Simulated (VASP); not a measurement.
# WS2 in VASP: single point with PBEsol

Aim: the single point of WS2 with PBEsol.

Program: VASP 6.6.1. These are calculated values, not measurements. Logs are shortened: lines on timing, memory, paths and dates and some standing lists are left out, and cuts for length are marked.

## 1. The cell of the first run

The cell holds a sheet with vacuum, 3 atoms: a = 3.146 Å, b = 3.146 Å, c = 30.080 Å, α = 90.00°, β = 90.00°, γ = 120.00°.

## 2. Single point, PBEsol

INCAR

```
SYSTEM = WS2
PREC = Accurate ; ENCUT = 400
EDIFF = 1E-6 ; ISMEAR = 0
SIGMA = 0.03 ; LREAL = .FALSE.
LASPH = .TRUE. ; NELM = 120
ALGO = Normal ; ISIF = 2
LWAVE = .FALSE. ; LCHARG = .FALSE.
LDIPOL = .TRUE. ; IDIPOL = 3
DIPOL = 0.5 0.5 0.285 ; GGA = PS
NBANDS = 20 ; GGA_COMPAT = .FALSE.
NELMDL = -8
```

KPOINTS

```
regular mesh
0
G
  12 12 1
  0 0 0
```

POSCAR

```
WS2
1.0
    3.1458463478      0.0000000000      0.0000000000
   -1.5729231739      2.7243828536      0.0000000000
    0.0000000000      0.0000000000     30.0800000023
S W
2 1
Direct
    0.6666666667      0.3333333333      0.2328140691
    0.6666666667      0.3333333333      0.3369997606
    0.3333333333      0.6666666667      0.2849069149
```

Potentials or basis: VASP PAW PBE potentials, release 64 (S, W_sv).

On the command line:

```console
cat potpaw_PBE.64/S/POTCAR potpaw_PBE.64/W_sv/POTCAR > POTCAR
mpirun -np 1 vasp_std > vasp.out
```

OUTCAR:

```text
SYSTEM = WS2
   PREC = Accurate
   ENCUT = 400
   EDIFF = 1E-6
   ISMEAR = 0
   LREAL = .FALSE.
   LASPH = .TRUE.
   NELM = 120
   ISIF = 2
   GGA = PS
   NELMDL = -8

 ion  position               nearest neighbor table
   1  0.667  0.333  0.233-   3 2.40   3 2.40   3 2.40
   2  0.667  0.333  0.337-   3 2.40   3 2.40   3 2.40
   3  0.333  0.667  0.285-   2 2.40   2 2.40   2 2.40   1 2.40   1 2.40   1 2.40

  LATTYP: Found a hexagonal cell.
 ALAT       =     3.1458463478
 C/A-ratio  =     9.5618147477

  Lattice vectors:

 A1 = (   3.1458463478,   0.0000000000,   0.0000000000)
 A2 = (  -1.5729231739,   2.7243828536,   0.0000000000)
 A3 = (   0.0000000000,   0.0000000000,  30.0800000023)

Analysis of symmetry for initial positions (statically):
=====================================================================
 Subroutine PRICEL returns:
 Original cell was already a primitive cell.

 Routine SETGRP: Setting up the symmetry group for a
 hexagonal supercell.

 Subroutine GETGRP returns: Found 12 space group operations
 (whereof  6 operations were pure point group operations)
 out of a pool of 24 trial point group operations.

The static configuration has the point symmetry C_3v.
 The point group associated with its full space group is D_3h.

Analysis of symmetry for dynamics (positions and initial velocities):
=====================================================================
 Subroutine PRICEL returns:
 Original cell was already a primitive cell.

 Routine SETGRP: Setting up the symmetry group for a
 hexagonal supercell.

 Subroutine GETGRP returns: Found 12 space group operations
 (whereof  6 operations were pure point group operations)
 out of a pool of 24 trial point group operations.

The dynamic configuration has the point symmetry C_3v.
 The point group associated with its full space group is D_3h.

 Subroutine INISYM returns: Found 12 space group operations
 (whereof  6 operations are pure point group operations),
 and found     1 'primitive' translations

----------------------------------------------------------------------------------------

                                     Primitive cell

  volume of cell :     257.8003

  direct lattice vectors                    reciprocal lattice vectors
     3.145846348  0.000000000  0.000000000     0.317879480  0.183527803  0.000000000
    -1.572923174  2.724382854  0.000000000     0.000000000  0.367055606  0.000000000
     0.000000000  0.000000000 30.080000002     0.000000000  0.000000000  0.033244681

  length of vectors
     3.145846348  3.145846348 30.080000002     0.367055606  0.367055606  0.033244681

  position of ions in fractional coordinates (direct lattice)
     0.666666667  0.333333333  0.232814069
     0.666666667  0.333333333  0.336999761
     0.333333333  0.666666667  0.284906915

  ion indices of the primitive-cell ions
   primitive index   ion index
                 1           1
                 2           2
                 3           3

----------------------------------------------------------------------------------------

 KPOINTS: regular mesh

Automatic generation of k-mesh.
 Grid dimensions read from file:
 generate k-points for:   12   12    1

 Generating k-lattice:

  Cartesian coordinates                     Fractional coordinates (reciprocal lattice)
     0.026489957  0.015293984  0.000000000     0.083333333  0.000000000  0.000000000
     0.000000000  0.030587967  0.000000000     0.000000000  0.083333333  0.000000000
     0.000000000  0.000000000  0.033244681     0.000000000  0.000000000  1.000000000

  Length of vectors
     0.030587967  0.030587967  0.033244681

  Shift w.r.t. Gamma in fractional coordinates (k-lattice)
     0.000000000  0.000000000  0.000000000

 Subroutine IBZKPT returns following result:
 ===========================================

 Found     19 irreducible k-points:

 Following reciprocal coordinates:
            Coordinates               Weight
  0.000000  0.000000  0.000000      1.000000
  0.083333  0.000000  0.000000      6.000000
  0.166667 -0.000000  0.000000      6.000000
  0.250000  0.000000  0.000000      6.000000
  0.333333  0.000000  0.000000      6.000000
  0.416667 -0.000000  0.000000      6.000000
[... 11 lines left out ...]
  0.333333  0.250000  0.000000     12.000000
  0.333333  0.333333  0.000000      2.000000
   k-points           NKPTS =     19   k-points in BZ     NKDIM =     19   number of bands    NBANDS=     20
   number of dos      NEDOS =    301   number of ions     NIONS =      3
   total plane-waves  NPLWV = 112896
   dimension x,y,z NGX =    24 NGY =   24 NGZ =  196
   dimension x,y,z NGXF=    48 NGYF=   48 NGZF=  392
   ions per type =               2   1
   NGX,Y,Z   is equivalent  to a cutoff of  12.68, 12.68, 10.83 a.u.
   NGXF,Y,Z  is equivalent  to a cutoff of  25.37, 25.37, 21.67 a.u.
 SYSTEM =  WS2
   PREC   = accura    normal or accurate (medium, high low for compatibility)
   ISTART =      0    job   : 0-new  1-cont  2-samecut
   ICHARG =      2    charge: 1-file 2-atom 10-const
   ISPIN  =      1    spin polarized calculation?
   LNONCOLLINEAR =      F non collinear calculations
   LSORBIT =      F    spin-orbit coupling
   LASPH  =      T    aspherical Exc in radial PAW
   ENCUT  =  400.0 eV  29.40 Ry    5.42 a.u.   5.13  5.13 49.05*2*pi/ulx,y,z
   NELM   =    120;   NELMIN=  2; NELMDL= -8     # of ELM steps
   EDIFF  = 0.1E-05   stopping-criterion for ELM
   LREAL  =      F    real-space projection
   EDIFFG = 0.1E-04   stopping-criterion for IOM
   NSW    =      0    number of steps for IOM
   IBRION =     -1    ionic relax: 0-MD 1-quasi-New 2-CG
   NFREE  =      0    steps in history (QN), initial steepest desc. (CG)
   ISIF   =      2    stress and relaxation
   ISYM   =      2    0-nonsym 1-usesym 2-fastsym
   POTIM  = 0.5000    time-step for ionic-motion
   TEBEG  =    0.0;   TEEND  =   0.0 temperature during run
   PSTRESS=    0.0 pullay stress
   NELECT =      26.0000    total number of electrons
   NUPDOWN=      -1.0000    fix difference up-down
   EMIN   =  10.00;   EMAX   =-10.00  energy-range for DOS
   EFERMI =   0.00;   METHOD = LEGACY
   ISMEAR =     0;   SIGMA  =   0.03  broadening in eV -4-tet -1-fermi 0-gaus
   EFERMI_NEDOS =   21; number of points for ismear=-14 and -15
   IALGO  =     38    algorithm
   IMIX   =      4    mixing-type and parameters
     AMIX     =   0.40;   BMIX     =  1.00
     AMIX_MAG =   1.60;   BMIX_MAG =  1.00
  volume/ion in A,a.u.               =      85.93       579.91
  Fermi-wavevector in a.u.,A,eV,Ry     =   0.762029  1.440026  7.900741  0.580688
  Thomas-Fermi vector in A             =   1.861400
   LORBIT       =      0    0 simple, 1 ext, 2 COOP (PROOUT), +10 PAW based schemes
   GGA     = PS    functional components
   LHFCALC =     F    Hartree Fock is set to
   AEXX    =    0.0000 exact exchange contribution
   IVDW    =     0    specifies the selected vdW correction
   LEPSILON=     F    determine dielectric tensor
   LRPA    =     F    only Hartree local field effects (RPA)
 non-spin polarized calculation
 Gauss-broadening in eV      SIGMA  =   0.03
  energy-cutoff  :      400.00
  volume of cell :      257.80
 maximum number of plane-waves:      4705
 NGX is ok and might be reduce to    24

 dipolmoment           0.000000      0.000000     -0.000026 electrons x Angstroem

 number of electron      25.9999996 magnetization

 dipolmoment           0.000000      0.000000      0.000005 electrons x Angstroem

 Free energy of the ion-electron system (eV)
  ---------------------------------------------------
  ext. energy  EPLUGINS =         0.00000000
  ---------------------------------------------------
  free energy    TOTEN  =       -25.24741431 eV

  energy without entropy =      -25.24741431  energy(sigma->0) =      -25.24741431

 E-fermi :  -2.9581     XC(G=0):  -2.6183

 val. band max:       -3.1359431159   @ k =   0.3333   0.3333   0.0000
 cond. band min:      -1.1952158495   @ k =   0.3333   0.3333   0.0000
 fundamental gap:      1.9407272663
 Fermi energy:        -2.9580542915

 k-point     1 :       0.0000    0.0000    0.0000
  band No.  band energies     occupation
      1     -77.0422      2.00000
      2     -41.3196      2.00000
      3     -41.1250      2.00000
      4     -41.1250      2.00000
      5     -18.0272      2.00000
      6     -16.3341      2.00000
[... 12 lines left out ...]
     19       2.2722      0.00000
     20       2.5150      0.00000

 k-point     2 :       0.0833    0.0000    0.0000
  band No.  band energies     occupation
      1     -77.0408      2.00000
      2     -41.3149      2.00000
      3     -41.1512      2.00000
      4     -41.1311      2.00000
      5     -17.9060      2.00000
      6     -16.2894      2.00000
[... 12 lines left out ...]
     19       2.4135      0.00000
     20       2.7456      0.00000

 k-point     3 :       0.1667   -0.0000    0.0000
  band No.  band energies     occupation
      1     -77.0371      2.00000
      2     -41.3020      2.00000
      3     -41.2221      2.00000
      4     -41.1476      2.00000
      5     -17.5606      2.00000
      6     -16.1625      2.00000
[... 12 lines left out ...]
     19       2.8247      0.00000
     20       3.1934      0.00000

 k-point     4 :       0.2500    0.0000    0.0000
  band No.  band energies     occupation
      1     -77.0322      2.00000
      2     -41.3176      2.00000
      3     -41.2842      2.00000
      4     -41.1700      2.00000
      5     -17.0459      2.00000
      6     -15.9755      2.00000
[... 314 lines left out ...]
 k-point    18 :       0.3333    0.2500    0.0000
  band No.  band energies     occupation
      1     -77.0203      2.00000
      2     -41.4388      2.00000
      3     -41.3250      2.00000
      4     -41.2421      2.00000
      5     -15.5123      2.00000
      6     -15.3995      2.00000
[... 12 lines left out ...]
     19       4.6949      0.00000
     20       6.0509      0.00000

 k-point    19 :       0.3333    0.3333    0.0000
  band No.  band energies     occupation
      1     -77.0196      2.00000
      2     -41.4086      2.00000
      3     -41.3711      2.00000
      4     -41.2397      2.00000
      5     -15.4109      2.00000
      6     -15.3531      2.00000
[... 12 lines left out ...]
     19       4.0589      0.00000
     20       6.2374      0.00000

------------------------ aborting loop because EDIFF is reached ----------------------------------------

 vacuum level on the upper side and lower side of the slab       (xc-potential included)        -0.008        -0.008

  FORCE on cell =-STRESS in cart. coord.  units (eV):
  Direction    XX          YY          ZZ          XY          YZ          ZX
  --------------------------------------------------------------------------------------
  -------------------------------------------------------------------------------------
  Total        0.0320173      0.0320173      0.0339239      0.0000000      0.0000000      0.0000000
  in kB        0.1989808      0.1989808      0.2108301      0.0000000      0.0000000      0.0000000
  external PRESSURE =       0.2029305 kB  Pullay stress =       0.0000000 kB

 VOLUME and BASIS-vectors are now :
 -----------------------------------------------------------------------------
  energy-cutoff  :      400.00
  volume of cell :      257.80
      direct lattice vectors                 reciprocal lattice vectors
     3.145846348  0.000000000  0.000000000     0.317879480  0.183527803  0.000000000
    -1.572923174  2.724382854  0.000000000     0.000000000  0.367055606  0.000000000
     0.000000000  0.000000000 30.080000002     0.000000000  0.000000000  0.033244681

 POSITION                                       TOTAL-FORCE (eV/Angst)
 -----------------------------------------------------------------------------------
      1.57292      0.90813      7.00305        -0.000000      0.000000     -0.019082
      1.57292      0.90813     10.13695        -0.000000      0.000000      0.019082
     -0.00000      1.81626      8.57000         0.000000     -0.000000     -0.000000
 -----------------------------------------------------------------------------------
    total drift:                               -0.000000      0.000000      0.000195

  FREE ENERGIE OF THE ION-ELECTRON SYSTEM (eV)
  ---------------------------------------------------
  free  energy   TOTEN  =       -25.2474143076 eV

  energy  without entropy=      -25.2474143076  energy(sigma->0) =      -25.24741431

 vacuum level on the upper side and lower side of the slab         2.562         2.562
```

Wall time 2.3 min (1 thread of Intel Xeon 8481C, shared host); peak memory 0.34 GiB.

What came out:

```
Free energy            : -25.2474 eV
Largest force          : 0.019 eV/Å
Band gap on the k mesh : 1.94 eV
```

Forces in eV/Å, atoms in the order of the input:
```
S    0.000  0.000 -0.019
S    0.000  0.000  0.019
W    0.000  0.000  0.000
```

Caveat: the PAW data sets were made with another functional, which shifts forces and pressure a little; spin-orbit coupling is left out, which moves the levels of the heavy elements.
